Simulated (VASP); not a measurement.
# Ba (Fm-3m) in VASP: single point with LDA

Aim: the single point of Ba with LDA.

Program: VASP 6.6.1. These are calculated values, not measurements. Logs are shortened: lines on timing, memory, paths and dates and some standing lists are left out, and cuts for length are marked.

## Step 1: The cell of the first run

It takes space group Fm-3m (No. 225, cubic). Conventional cell: a = 4.756 Å, b = 4.756 Å, c = 4.756 Å, α = 90.00°, β = 90.00°, γ = 90.00°. Ba (site symmetry m-3m) has 12 Ba at 3.36 Å within 4.4 Å.

This isn't the form of Ba at room conditions, which is bcc.

## Step 2: Single point, LDA

Input file INCAR:

```
PREC = Accurate ; ENCUT = 520
EDIFF = 1E-6 ; ISMEAR = -1
SIGMA = 0.05 ; LREAL = False
LASPH = True ; NELM = 80
ALGO = Normal ; ISIF = 2
LWAVE = False ; LCHARG = False
GGA = CA ; NBANDS = 11
```

Input file KPOINTS:

```
Automatic mesh
0
Gamma
  14 14 14
```

Input file POSCAR:

```
Ba
1.0
    0.0000000000      2.3778318471      2.3778318471
    2.3778318471      0.0000000000      2.3778318471
    2.3778318471      2.3778318471      0.0000000000
Ba
1
Direct
    0.0000000000      0.0000000000      0.0000000000
```

Potentials or basis: VASP PAW LDA potentials, release 64 (Ba_sv).

Run with:

```console
> cat potpaw_LDA.64/Ba_sv/POTCAR > POTCAR
> mpirun -np 1 vasp_std > vasp.out
```

OUTCAR:

```text
PREC = Accurate
   ENCUT = 520
   EDIFF = 1E-6
   ISMEAR = -1
   LREAL = False
   LASPH = True
   NELM = 80
   ISIF = 2
   GGA = CA

 ion  position               nearest neighbor table
   1  0.000  0.000  0.000-

  LATTYP: Found a face centered cubic cell.
 ALAT       =     4.7556636942

  Lattice vectors:

 A1 = (   0.0000000000,   2.3778318471,   2.3778318471)
 A2 = (   2.3778318471,   0.0000000000,   2.3778318471)
 A3 = (   2.3778318471,   2.3778318471,   0.0000000000)

Analysis of symmetry for initial positions (statically):
=====================================================================
 Subroutine PRICEL returns:
 Original cell was already a primitive cell.

 Routine SETGRP: Setting up the symmetry group for a
 face centered cubic supercell.

 Subroutine GETGRP returns: Found 48 space group operations
 (whereof 48 operations were pure point group operations)
 out of a pool of 48 trial point group operations.

The static configuration has the point symmetry O_h .

Analysis of symmetry for dynamics (positions and initial velocities):
=====================================================================
 Subroutine PRICEL returns:
 Original cell was already a primitive cell.

 Routine SETGRP: Setting up the symmetry group for a
 face centered cubic supercell.

 Subroutine GETGRP returns: Found 48 space group operations
 (whereof 48 operations were pure point group operations)
 out of a pool of 48 trial point group operations.

The dynamic configuration has the point symmetry O_h .

 Subroutine INISYM returns: Found 48 space group operations
 (whereof 48 operations are pure point group operations),
 and found     1 'primitive' translations

----------------------------------------------------------------------------------------

                                     Primitive cell

  volume of cell :      26.8889

  direct lattice vectors                    reciprocal lattice vectors
     0.000000000  2.377831847  2.377831847    -0.210275592  0.210275592  0.210275592
     2.377831847  0.000000000  2.377831847     0.210275592 -0.210275592  0.210275592
     2.377831847  2.377831847  0.000000000     0.210275592  0.210275592 -0.210275592

  length of vectors
     3.362762047  3.362762047  3.362762047     0.364208009  0.364208009  0.364208009

  position of ions in fractional coordinates (direct lattice)
     0.000000000  0.000000000  0.000000000

  ion indices of the primitive-cell ions
   primitive index   ion index
                 1           1

----------------------------------------------------------------------------------------

 KPOINTS: Automatic mesh

Automatic generation of k-mesh.
 Grid dimensions read from file:
 generate k-points for:   14   14   14

 Generating k-lattice:

  Cartesian coordinates                     Fractional coordinates (reciprocal lattice)
    -0.015019685  0.015019685  0.015019685     0.071428571  0.000000000  0.000000000
     0.015019685 -0.015019685  0.015019685     0.000000000  0.071428571  0.000000000
     0.015019685  0.015019685 -0.015019685     0.000000000  0.000000000  0.071428571

  Length of vectors
     0.026014858  0.026014858  0.026014858

  Shift w.r.t. Gamma in fractional coordinates (k-lattice)
     0.000000000  0.000000000  0.000000000

 Subroutine IBZKPT returns following result:
 ===========================================

 Found    104 irreducible k-points:

 Following reciprocal coordinates:
            Coordinates               Weight
  0.000000  0.000000  0.000000      1.000000
  0.071429  0.000000  0.000000      8.000000
  0.142857  0.000000  0.000000      8.000000
  0.214286  0.000000  0.000000      8.000000
  0.285714  0.000000  0.000000      8.000000
  0.357143  0.000000  0.000000      8.000000
[... 16 lines left out ...]
  0.214286  0.142857  0.000000     24.000000
  0.285714  0.142857  0.000000     24.000000
 [... further k-points ...]
   k-points           NKPTS =    104   k-points in BZ     NKDIM =    104   number of bands    NBANDS=     11
   number of dos      NEDOS =    301   number of ions     NIONS =      1
   total plane-waves  NPLWV =  21952
   dimension x,y,z NGX =    28 NGY =   28 NGZ =   28
   dimension x,y,z NGXF=    56 NGYF=   56 NGZF=   56
   ions per type =               1
   NGX,Y,Z   is equivalent  to a cutoff of  13.84, 13.84, 13.84 a.u.
   NGXF,Y,Z  is equivalent  to a cutoff of  27.68, 27.68, 27.68 a.u.
 SYSTEM =  unknown system
   PREC   = accura    normal or accurate (medium, high low for compatibility)
   ISTART =      0    job   : 0-new  1-cont  2-samecut
   ICHARG =      2    charge: 1-file 2-atom 10-const
   ISPIN  =      1    spin polarized calculation?
   LNONCOLLINEAR =      F non collinear calculations
   LSORBIT =      F    spin-orbit coupling
   LASPH  =      T    aspherical Exc in radial PAW
   ENCUT  =  520.0 eV  38.22 Ry    6.18 a.u.   6.25  6.25  6.25*2*pi/ulx,y,z
   NELM   =     80;   NELMIN=  2; NELMDL= -5     # of ELM steps
   EDIFF  = 0.1E-05   stopping-criterion for ELM
   LREAL  =      F    real-space projection
   EDIFFG = 0.1E-04   stopping-criterion for IOM
   NSW    =      0    number of steps for IOM
   IBRION =     -1    ionic relax: 0-MD 1-quasi-New 2-CG
   NFREE  =      0    steps in history (QN), initial steepest desc. (CG)
   ISIF   =      2    stress and relaxation
   ISYM   =      2    0-nonsym 1-usesym 2-fastsym
   POTIM  = 0.5000    time-step for ionic-motion
   TEBEG  =    0.0;   TEEND  =   0.0 temperature during run
   PSTRESS=    0.0 pullay stress
   NELECT =      10.0000    total number of electrons
   NUPDOWN=      -1.0000    fix difference up-down
   EMIN   =  10.00;   EMAX   =-10.00  energy-range for DOS
   EFERMI =   0.00;   METHOD = LEGACY
   ISMEAR =    -1;   SIGMA  =   0.05  broadening in eV -4-tet -1-fermi 0-gaus
   EFERMI_NEDOS =   21; number of points for ismear=-14 and -15
   IALGO  =     38    algorithm
   IMIX   =      4    mixing-type and parameters
     AMIX     =   0.40;   BMIX     =  1.00
     AMIX_MAG =   1.60;   BMIX_MAG =  1.00
  volume/ion in A,a.u.               =      26.89       181.46
  Fermi-wavevector in a.u.,A,eV,Ry     =   1.177291  2.224757 18.857855  1.386013
  Thomas-Fermi vector in A             =   2.313640
   LORBIT       =      0    0 simple, 1 ext, 2 COOP (PROOUT), +10 PAW based schemes
   GGA     = CA    functional components
   LHFCALC =     F    Hartree Fock is set to
   AEXX    =    0.0000 exact exchange contribution
   IVDW    =     0    specifies the selected vdW correction
   LEPSILON=     F    determine dielectric tensor
   LRPA    =     F    only Hartree local field effects (RPA)
 non-spin polarized calculation
  energy-cutoff  :      520.00
  volume of cell :       26.89
 maximum number of plane-waves:       742
 NGX is ok and might be reduce to    28

 number of electron      10.0000001 magnetization

 Free energy of the ion-electron system (eV)
  ---------------------------------------------------
  ext. energy  EPLUGINS =         0.00000000
  ---------------------------------------------------
  free energy    TOTEN  =        -1.28719775 eV

  energy without entropy =       -1.27734252  energy(sigma->0) =       -1.28227014

 E-fermi :   5.7124     XC(G=0): -10.9200

 val. band max:        5.7004579120   @ k =  -0.2143   0.3571   0.1429
 cond. band min:       5.7194867438   @ k =  -0.2857   0.1429   0.0000
 fundamental gap:      0.0190288318
 Fermi energy:         5.7124009583

 k-point     1 :       0.0000    0.0000    0.0000
  band No.  band energies     occupation
      1     -23.2860      2.00000
      2      -5.8626      2.00000
      3      -5.8626      2.00000
      4      -5.8626      2.00000
      5       4.2773      2.00000
      6       8.0592      0.00000
      7       8.0592      0.00000
      8       8.0592      0.00000
      9      12.0711      0.00000
     10      12.0711      0.00000
     11      13.4805      0.00000

 k-point     2 :       0.0714    0.0000    0.0000
  band No.  band energies     occupation
      1     -23.2435      2.00000
      2      -6.1539      2.00000
      3      -5.8932      2.00000
      4      -5.8932      2.00000
      5       4.5647      2.00000
      6       7.8311      0.00000
      7       8.1798      0.00000
      8       8.1798      0.00000
      9      11.8134      0.00000
     10      11.8134      0.00000
     11      14.0383      0.00000

 k-point     3 :       0.1429    0.0000    0.0000
  band No.  band energies     occupation
      1     -23.1216      2.00000
      2      -6.8991      2.00000
      3      -5.9770      2.00000
      4      -5.9770      2.00000
      5       5.1344      1.99998
      6       7.5828      0.00000
      7       8.4508      0.00000
      8       8.4508      0.00000
      9      11.3713      0.00000
     10      11.3713      0.00000
     11      15.0485      0.00000

 k-point     4 :       0.2143    0.0000    0.0000
  band No.  band energies     occupation
      1     -22.9371      2.00000
      2      -7.8480      2.00000
      3      -6.0934      2.00000
      4      -6.0934      2.00000
      5       5.2493      1.99981
      6       8.1389      0.00000
      7       8.5620      0.00000
      8       8.5620      0.00000
      9      11.3641      0.00000
     10      11.3641      0.00000
     11      14.6593      0.00000
[... 239 lines left out ...]
 k-point    22 :       0.1429    0.1429    0.0000
  band No.  band energies     occupation
      1     -23.0667      2.00000
      2      -6.8359      2.00000
      3      -6.2184      2.00000
      4      -6.2184      2.00000
      5       5.5678      1.89492
      6       6.6152      0.00000
      7       9.0415      0.00000
      8       9.0415      0.00000
      9       9.8251      0.00000
     10      12.5311      0.00000
     11      15.9915      0.00000

 k-point    23 :       0.2143    0.1429    0.0000
  band No.  band energies     occupation
      1     -22.9292      2.00000
      2      -7.4543      2.00000
      3      -6.3789      2.00000
      4      -6.3396      2.00000
      5       5.8971      0.04853
      6       6.3271      0.00001
      7       8.7914      0.00000
      8       9.4609      0.00000
      9      10.1821      0.00000
     10      12.7115      0.00000
     11      16.9484      0.00000

 k-point    24 :       0.2857    0.1429    0.0000
  band No.  band energies     occupation
      1     -22.7419      2.00000
      2      -8.2541      2.00000
      3      -6.5222      2.00000
      4      -6.4897      2.00000
      5       5.5917      1.83572
      6       6.8850      0.00000
      7       8.1702      0.00000
      8       9.5440      0.00000
      9      11.5097      0.00000
     10      13.2117      0.00000
     11      16.4112      0.00000

 [... further k-points ...]
[... 5 lines left out ...]
  --------------------------------------------------------------------------------------
  -------------------------------------------------------------------------------------
  Total        3.2631614      3.2631614      3.2631614     -0.0000000      0.0000000      0.0000000
  in kB      194.4355749    194.4355749    194.4355749     -0.0000000      0.0000000      0.0000000
  external PRESSURE =     194.4355749 kB  Pullay stress =       0.0000000 kB

 VOLUME and BASIS-vectors are now :
 -----------------------------------------------------------------------------
  energy-cutoff  :      520.00
  volume of cell :       26.89
      direct lattice vectors                 reciprocal lattice vectors
     0.000000000  2.377831847  2.377831847    -0.210275592  0.210275592  0.210275592
     2.377831847  0.000000000  2.377831847     0.210275592 -0.210275592  0.210275592
     2.377831847  2.377831847  0.000000000     0.210275592  0.210275592 -0.210275592

 POSITION                                       TOTAL-FORCE (eV/Angst)
 -----------------------------------------------------------------------------------
      0.00000      0.00000      0.00000         0.000000      0.000000     -0.000000
 -----------------------------------------------------------------------------------
    total drift:                                0.000000      0.000000     -0.000000

  FREE ENERGIE OF THE ION-ELECTRON SYSTEM (eV)
  ---------------------------------------------------
  free  energy   TOTEN  =        -1.2871977508 eV

  energy  without entropy=       -1.2773425231  energy(sigma->0) =       -1.28227014
```

It took 11 s on 1 thread of Intel Xeon 8481C, shared host; peak memory 0.16 GiB.

Results:

- Free energy: -1.2872 eV
- Pressure: 19.4 GPa
- Band gap on the k mesh: zero (bands 5 and 6 overlap by 2.94 eV)

Caveat: the cell stands under pressure; spin-orbit coupling is left out, which moves the levels of the heavy elements.
